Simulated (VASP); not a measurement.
# BN (P6_3mc) in VASP: a series of runs, part 2 of 2

VASP 6.6.1. Earlier steps stand in the parts before.

## (4) Single point, LDA (atoms moved along the polar distortion)

File INCAR:

```
SYSTEM = BN
ALGO     = Normal         ! electronic algorithm
EDIFF    = 1E-6           ! SCF threshold, eV
ENCUT    = 600            ! plane-wave cutoff, eV
GGA      = CA             ! functional
GGA_COMPAT= .FALSE.      
ISIF     = 2              ! what is computed and relaxed
ISMEAR   = 0              ! smearing method
LASPH    = .TRUE.         ! aspherical terms in the spheres
LCHARG   = .FALSE.        ! write CHGCAR
LREAL    = .FALSE.        ! projectors in reciprocal space
LWAVE    = .FALSE.        ! write WAVECAR
NBANDS   = 16             ! bands
NELM     = 120            ! most SCF steps
PREC     = Accurate       ! precision mode
SIGMA    = 0.01           ! smearing width, eV
```

File KPOINTS:

```
k-points
0
G
  12 12 6
  0 0 0
```

File POSCAR:

```
BN
1.0
    2.5231941770      0.0000000000      0.0000000000
   -1.2615970885      2.1851502560      0.0000000000
    0.0000000000      0.0000000000      4.1751300816
B N
2 2
Direct
    0.3333333333      0.6666666667     -0.0190384936
    0.6666666667      0.3333333333      0.4809615064
    0.3333333333      0.6666666667      0.3930384936
    0.6666666667      0.3333333333      0.8930384936
```

Potentials or basis: VASP PAW LDA potentials, release 64 (B, N).

Launch:

```console
$ cat potpaw_LDA.64/B/POTCAR potpaw_LDA.64/N/POTCAR > POTCAR
$ mpirun -np 1 vasp_std > vasp.out
```

OUTCAR:

```text
SYSTEM = BN
   EDIFF = 1E-6
   ENCUT = 600
   GGA = CA
   ISIF = 2
   ISMEAR = 0
   LASPH = .TRUE.
   LREAL = .FALSE.
   NELM = 120
   PREC = Accurate

 ion  position               nearest neighbor table
   1  0.333  0.667  0.981-   4 1.50   4 1.50   4 1.50   3 1.72
   2  0.667  0.333  0.481-   3 1.50   3 1.50   3 1.50   4 1.72
   3  0.333  0.667  0.393-   2 1.50   2 1.50   2 1.50   1 1.72
   4  0.667  0.333  0.893-   1 1.50   1 1.50   1 1.50   2 1.72

  LATTYP: Found a hexagonal cell.
 ALAT       =     2.5231941770
 C/A-ratio  =     1.6547002683

  Lattice vectors:

 A1 = (   2.5231941770,   0.0000000000,   0.0000000000)
 A2 = (  -1.2615970885,   2.1851502560,   0.0000000000)
 A3 = (   0.0000000000,   0.0000000000,   4.1751300816)

Analysis of symmetry for initial positions (statically):
=====================================================================
 Subroutine PRICEL returns:
 Original cell was already a primitive cell.

 Routine SETGRP: Setting up the symmetry group for a
 hexagonal supercell.

 Subroutine GETGRP returns: Found 12 space group operations
 (whereof  6 operations were pure point group operations)
 out of a pool of 24 trial point group operations.

The static configuration has the point symmetry C_3v.
 The point group associated with its full space group is C_6v.

Analysis of symmetry for dynamics (positions and initial velocities):
=====================================================================
 Subroutine PRICEL returns:
 Original cell was already a primitive cell.

 Routine SETGRP: Setting up the symmetry group for a
 hexagonal supercell.

 Subroutine GETGRP returns: Found 12 space group operations
 (whereof  6 operations were pure point group operations)
 out of a pool of 24 trial point group operations.

The dynamic configuration has the point symmetry C_3v.
 The point group associated with its full space group is C_6v.

 Subroutine INISYM returns: Found 12 space group operations
 (whereof  6 operations are pure point group operations),
 and found     1 'primitive' translations

----------------------------------------------------------------------------------------

                                     Primitive cell

  volume of cell :      23.0198

  direct lattice vectors                    reciprocal lattice vectors
     2.523194177  0.000000000  0.000000000     0.396323045  0.228817217  0.000000000
    -1.261597089  2.185150256  0.000000000     0.000000000  0.457634434  0.000000000
     0.000000000  0.000000000  4.175130082     0.000000000  0.000000000  0.239513495

  length of vectors
     2.523194177  2.523194177  4.175130082     0.457634434  0.457634434  0.239513495

  position of ions in fractional coordinates (direct lattice)
     0.333333333  0.666666667  0.980961506
     0.666666667  0.333333333  0.480961506
     0.333333333  0.666666667  0.393038494
     0.666666667  0.333333333  0.893038494

  ion indices of the primitive-cell ions
   primitive index   ion index
                 1           1
                 2           2
                 3           3
                 4           4

----------------------------------------------------------------------------------------

 KPOINTS: k-points

Automatic generation of k-mesh.
 Grid dimensions read from file:
 generate k-points for:   12   12    6

 Generating k-lattice:

  Cartesian coordinates                     Fractional coordinates (reciprocal lattice)
     0.033026920  0.019068101  0.000000000     0.083333333  0.000000000  0.000000000
     0.000000000  0.038136203  0.000000000     0.000000000  0.083333333  0.000000000
     0.000000000  0.000000000  0.039918916     0.000000000  0.000000000  0.166666667

  Length of vectors
     0.038136203  0.038136203  0.039918916

  Shift w.r.t. Gamma in fractional coordinates (k-lattice)
     0.000000000  0.000000000  0.000000000

 Subroutine IBZKPT returns following result:
 ===========================================

 Found     76 irreducible k-points:

 Following reciprocal coordinates:
            Coordinates               Weight
  0.000000  0.000000  0.000000      1.000000
  0.083333  0.000000  0.000000      6.000000
  0.166667  0.000000  0.000000      6.000000
  0.250000  0.000000  0.000000      6.000000
  0.333333  0.000000  0.000000      6.000000
  0.416667  0.000000  0.000000      6.000000
[... 16 lines left out ...]
  0.250000  0.000000  0.166667     12.000000
  0.333333  0.000000  0.166667     12.000000
 [... further k-points ...]
   k-points           NKPTS =     76   k-points in BZ     NKDIM =     76   number of bands    NBANDS=     16
   number of dos      NEDOS =    301   number of ions     NIONS =      4
   total plane-waves  NPLWV =  14400
   dimension x,y,z NGX =    20 NGY =   20 NGZ =   36
   dimension x,y,z NGXF=    40 NGYF=   40 NGZF=   72
   ions per type =               2   2
   NGX,Y,Z   is equivalent  to a cutoff of  13.18, 13.18, 14.33 a.u.
   NGXF,Y,Z  is equivalent  to a cutoff of  26.35, 26.35, 28.67 a.u.
 SYSTEM =  BN
   PREC   = accura    normal or accurate (medium, high low for compatibility)
   ISTART =      0    job   : 0-new  1-cont  2-samecut
   ICHARG =      2    charge: 1-file 2-atom 10-const
   ISPIN  =      1    spin polarized calculation?
   LNONCOLLINEAR =      F non collinear calculations
   LSORBIT =      F    spin-orbit coupling
   LASPH  =      T    aspherical Exc in radial PAW
   ENCUT  =  600.0 eV  44.10 Ry    6.64 a.u.   5.04  5.04  8.34*2*pi/ulx,y,z
   NELM   =    120;   NELMIN=  2; NELMDL= -5     # of ELM steps
   EDIFF  = 0.1E-05   stopping-criterion for ELM
   LREAL  =      F    real-space projection
[... 7 lines left out ...]
   TEBEG  =    0.0;   TEEND  =   0.0 temperature during run
   PSTRESS=    0.0 pullay stress
   NELECT =      16.0000    total number of electrons
   NUPDOWN=      -1.0000    fix difference up-down
   EMIN   =  10.00;   EMAX   =-10.00  energy-range for DOS
   EFERMI =   0.00;   METHOD = LEGACY
   ISMEAR =     0;   SIGMA  =   0.01  broadening in eV -4-tet -1-fermi 0-gaus
   EFERMI_NEDOS =   21; number of points for ismear=-14 and -15
   IALGO  =     38    algorithm
   IMIX   =      4    mixing-type and parameters
     AMIX     =   0.40;   BMIX     =  1.00
     AMIX_MAG =   1.60;   BMIX_MAG =  1.00
  volume/ion in A,a.u.               =       5.75        38.84
  Fermi-wavevector in a.u.,A,eV,Ry     =   1.450154  2.740394 28.612331  2.102947
  Thomas-Fermi vector in A             =   2.567799
   LORBIT       =      0    0 simple, 1 ext, 2 COOP (PROOUT), +10 PAW based schemes
   GGA     = CA    functional components
   LHFCALC =     F    Hartree Fock is set to
   AEXX    =    0.0000 exact exchange contribution
   IVDW    =     0    specifies the selected vdW correction
   LEPSILON=     F    determine dielectric tensor
   LRPA    =     F    only Hartree local field effects (RPA)
 non-spin polarized calculation
 Gauss-broadening in eV      SIGMA  =   0.01
  energy-cutoff  :      600.00
  volume of cell :       23.02
 maximum number of plane-waves:       780
   NGX = 11   NGY = 11   NGZ = 17

 number of electron      16.0000001 magnetization

 Free energy of the ion-electron system (eV)
  ---------------------------------------------------
  ext. energy  EPLUGINS =         0.00000000
  ---------------------------------------------------
  free energy    TOTEN  =       -38.29308542 eV

  energy without entropy =      -38.29308542  energy(sigma->0) =      -38.29308542

 E-fermi :   8.9849     XC(G=0): -13.2105

 val. band max:        8.8681420635   @ k =   0.0000   0.0000   0.0000
 cond. band min:      13.8712357593   @ k =   0.5000   0.0000   0.3333
 fundamental gap:      5.0030936958
 Fermi energy:         8.9848983976

 k-point     1 :       0.0000    0.0000    0.0000
  band No.  band energies     occupation
      1     -12.7028      2.00000
      2      -8.3164      2.00000
      3      -3.0150      2.00000
      4       5.2852      2.00000
      5       5.2852      2.00000
      6       7.1015      2.00000
[... 8 lines left out ...]
     15      19.5071      0.00000
     16      23.5331      0.00000
[... 419 lines left out ...]
 k-point    24 :       0.3333    0.0000    0.1667
  band No.  band energies     occupation
      1     -10.2186      2.00000
      2      -7.3284      2.00000
      3      -1.0875      2.00000
      4       0.6151      2.00000
      5       1.4311      2.00000
      6       2.9926      2.00000
[... 8 lines left out ...]
     15      24.0441      0.00000
     16      24.6213      0.00000

 [... further k-points ...]

------------------------ aborting loop because EDIFF is reached ----------------------------------------

  FORCE on cell =-STRESS in cart. coord.  units (eV):
  Direction    XX          YY          ZZ          XY          YZ          ZX
  --------------------------------------------------------------------------------------
  -------------------------------------------------------------------------------------
  Total        0.8713000      0.8713000      1.8237456      0.0000000      0.0000000      0.0000000
  in kB       60.6423898     60.6423898    126.9325063      0.0000000      0.0000000      0.0000000
  external PRESSURE =      82.7390953 kB  Pullay stress =       0.0000000 kB

 VOLUME and BASIS-vectors are now :
 -----------------------------------------------------------------------------
  energy-cutoff  :      600.00
  volume of cell :       23.02
      direct lattice vectors                 reciprocal lattice vectors
     2.523194177  0.000000000  0.000000000     0.396323045  0.228817217  0.000000000
    -1.261597089  2.185150256  0.000000000     0.000000000  0.457634434  0.000000000
     0.000000000  0.000000000  4.175130082     0.000000000  0.000000000  0.239513495

 POSITION                                       TOTAL-FORCE (eV/Angst)
 -----------------------------------------------------------------------------------
     -0.00000      1.45677      4.09564         0.000000      0.000000      2.511965
      1.26160      0.72838      2.00808        -0.000000     -0.000000      2.511965
     -0.00000      1.45677      1.64099        -0.000000      0.000000     -2.511965
      1.26160      0.72838      3.72855         0.000000      0.000000     -2.511965
 -----------------------------------------------------------------------------------
    total drift:                               -0.000000     -0.000000     -0.001142

  FREE ENERGIE OF THE ION-ELECTRON SYSTEM (eV)
  ---------------------------------------------------
  free  energy   TOTEN  =       -38.2930854220 eV

  energy  without entropy=      -38.2930854220  energy(sigma->0) =      -38.29308542
```

Wall time 21 s (1 thread of Intel Xeon 8481C, shared host); peak memory 0.14 GiB.

What came out:

| Item | Value |
| --- | --- |
| Free energy | -38.2931 eV |
| Pressure | 8.3 GPa |
| Largest force | 2.512 eV/Å |
| Band gap on the k mesh | 5.00 eV (least direct gap 6.77 eV) |

Forces in eV/Å, atoms in the order of the input:
```
B    0.000  0.000  2.512
B    0.000  0.000  2.512
N    0.000  0.000 -2.512
N    0.000  0.000 -2.512
```

Stress tensor (GPa, compression positive):
```
 6.06  0.00  0.00
 0.00  6.06  0.00
 0.00  0.00 12.69
```

Caveat: the cell differs from its parent crystal (atoms moved along the polar distortion); the stress differs along the axes, from 6 to 13 GPa; forces of over 1 eV/Å act on the atoms, so gaps and moduli don't describe the material at rest. A k mesh can miss the band edges.

## (5) Single point, LDA

File INCAR:

```
SYSTEM = BN
ALGO     = Normal         ! electronic algorithm
EDIFF    = 1E-6           ! SCF threshold, eV
ENCUT    = 600            ! plane-wave cutoff, eV
GGA_COMPAT= .False.      
ISIF     = 2              ! what is computed and relaxed
ISMEAR   = 0              ! smearing method
LASPH    = .True.         ! aspherical terms in the spheres
LCHARG   = .True.         ! write CHGCAR
LELF     = .True.         ! ELF
LREAL    = .False.        ! projectors in reciprocal space
LVHAR    = .True.       
LWAVE    = .False.        ! write WAVECAR
NBANDS   = 16             ! bands
NELM     = 120            ! most SCF steps
PREC     = Accurate       ! precision mode
SIGMA    = 0.1            ! smearing width, eV
```

File KPOINTS:

```
k-points
0
Gamma
  9 9 6
  0 0 0
```

File POSCAR:

```
BN
1.0
    2.5238408604      0.0000000000      0.0000000000
   -1.2619204302      2.1857103002      0.0000000000
    0.0000000000      0.0000000000      4.1763011208
B N
2 2
Direct
    0.3333333333      0.6666666667     -0.0001425091
    0.6666666667      0.3333333333      0.4998574909
    0.3333333333      0.6666666667      0.3741425091
    0.6666666667      0.3333333333      0.8741425091
```

Launch:

```console
$ cat potpaw_LDA.64/B/POTCAR potpaw_LDA.64/N/POTCAR > POTCAR
$ mpirun -np 1 vasp_std > vasp.out
```

It took 9.8 s on 1 thread of Intel Xeon 8481C, shared host; peak memory 0.13 GiB.

The run converged. Its results:

```yaml
Free_energy: -38.7605 eV
Pressure: 0.4 GPa
Largest_force: 0.010 eV/Å
Band_gap_on_the_k_mesh: 4.90 eV (least direct gap 8.27 eV)
```

Forces on the atoms (eV/Å):
```
B    0.000  0.000 -0.010
B    0.000  0.000 -0.010
N    0.000  0.000  0.010
N    0.000  0.000  0.010
```

Levels at points of the mesh, in eV from the valence-band top:
```csv
k point,band 5,band 6,band 7,band 8,band 9,band 10,band 11,band 12
"(0.00, 0.00, 0.00)",-2.19,-0.30,0.00,0.00,8.33,8.33,8.62,9.92
"(0.00, 0.00, 0.50)",-1.21,-1.21,-1.21,-1.21,9.69,9.69,9.93,9.93
```

A k mesh can miss the band edges.

## (6) Single point, LDA (atoms moved along the polar distortion)

File INCAR:

```
SYSTEM = BN
PREC = Accurate ; ENCUT = 600
EDIFF = 1E-6 ; ISMEAR = 0
SIGMA = 0.01 ; LREAL = .FALSE.
LASPH = .TRUE. ; NELM = 120
ALGO = Normal ; ISIF = 2
LWAVE = .FALSE. ; LCHARG = .TRUE.
LELF = .TRUE. ; LVHAR = .TRUE.
NBANDS = 16 ; GGA_COMPAT = .FALSE.
```

File KPOINTS:

```
regular mesh
0
G
  12 12 6
  0 0 0
```

File POSCAR:

```
BN
1.0
    2.5231941770      0.0000000000      0.0000000000
   -1.2615970885      2.1851502560      0.0000000000
    0.0000000000      0.0000000000      4.1751300816
B N
2 2
Direct
    0.3333333333      0.6666666667     -0.0096181708
    0.6666666667      0.3333333333      0.4903818292
    0.3333333333      0.6666666667      0.3836181708
    0.6666666667      0.3333333333      0.8836181708
```

Potentials or basis: VASP PAW LDA potentials, release 64 (B, N).

Launch:

```console
$ cat potpaw_LDA.64/B/POTCAR potpaw_LDA.64/N/POTCAR > POTCAR
$ mpirun -np 1 vasp_std > vasp.out
```

It took 14 s on 1 thread of Intel Xeon 8481C, shared host; peak memory 0.14 GiB.

The run converged. Its results:

```yaml
Free_energy: -38.6254 eV
Pressure: 3.3 GPa
Largest_force: 1.601 eV/Å
Band_gap_on_the_k_mesh: 5.27 eV (least direct gap 7.52 eV)
```

Forces on the atoms (eV/Å):
```
B    0.000  0.000  1.601
B    0.000  0.000  1.601
N    0.000  0.000 -1.601
N    0.000  0.000 -1.601
```

Stress tensor (GPa, compression positive):
```
3.29 0.00 0.00
0.00 3.29 0.00
0.00 0.00 3.20
```

Levels at points of the mesh, in eV from the valence-band top:
```
           k point  band 6  band 7  band 8  band 9  band 10  band 11
(0.00, 0.00, 0.00)   -0.86   -0.86    0.00    7.52     8.06     8.06
(0.50, 0.00, 0.00)   -5.82   -4.49   -3.15    6.20     7.60    11.31
(0.00, 0.00, 0.50)   -1.95   -1.95   -1.95    9.11     9.11     9.47
(0.50, 0.00, 0.50)   -4.67   -3.67   -3.67    5.94     5.94     9.28
```

Caveat: the cell differs from its parent crystal (atoms moved along the polar distortion); the cell stands under pressure; forces of over 1 eV/Å act on the atoms, so gaps and moduli don't describe the material at rest. A k mesh can miss the band edges.

## (7) The runs side by side

```tsv
task	cell	k mesh	smearing	gap on the mesh (eV)	pressure (GPa)	largest force (eV/Å)
relaxation of cell and atoms	relaxed from a = 2.524, b = 2.524, c = 4.176 Å, angles 90.0, 90.0, 120.0°, 4 atoms, atomic positions A	12 × 12 × 6	gaussian 0.02 eV	4.91	0.0	-
single point	a = 2.523, b = 2.523, c = 4.175 Å, angles 90.0, 90.0, 120.0°, 4 atoms, atomic positions A	12 × 12 × 6	gaussian 0.01 eV	4.90	0.7	-
single point	a = 2.523, b = 2.523, c = 4.175 Å, angles 90.0, 90.0, 120.0°, 4 atoms, atomic positions B	12 × 12 × 6	gaussian 0.01 eV	5.00	8.3	2.51
single point	a = 2.524, b = 2.524, c = 4.176 Å, angles 90.0, 90.0, 120.0°, 4 atoms, atomic positions A	9 × 9 × 6	gaussian 0.1 eV	4.90	0.4	0.01
single point	a = 2.523, b = 2.523, c = 4.175 Å, angles 90.0, 90.0, 120.0°, 4 atoms, atomic positions C	12 × 12 × 6	gaussian 0.01 eV	5.27	3.3	1.60
```

Alike in all rows: level LDA; potentials or basis VASP PAW LDA potentials, release 64 (B, N); no spin polarisation; cutoff (eV) 600.

Caveats: forces of over 1 eV/Å act on the atoms, so gaps and moduli don't describe the material at rest (at least some runs); the stress differs along the axes, from 6 to 13 GPa (at least some runs); the cell stands under pressure (at least some runs).

Absolute energies hang on the potentials; compare differences alone.
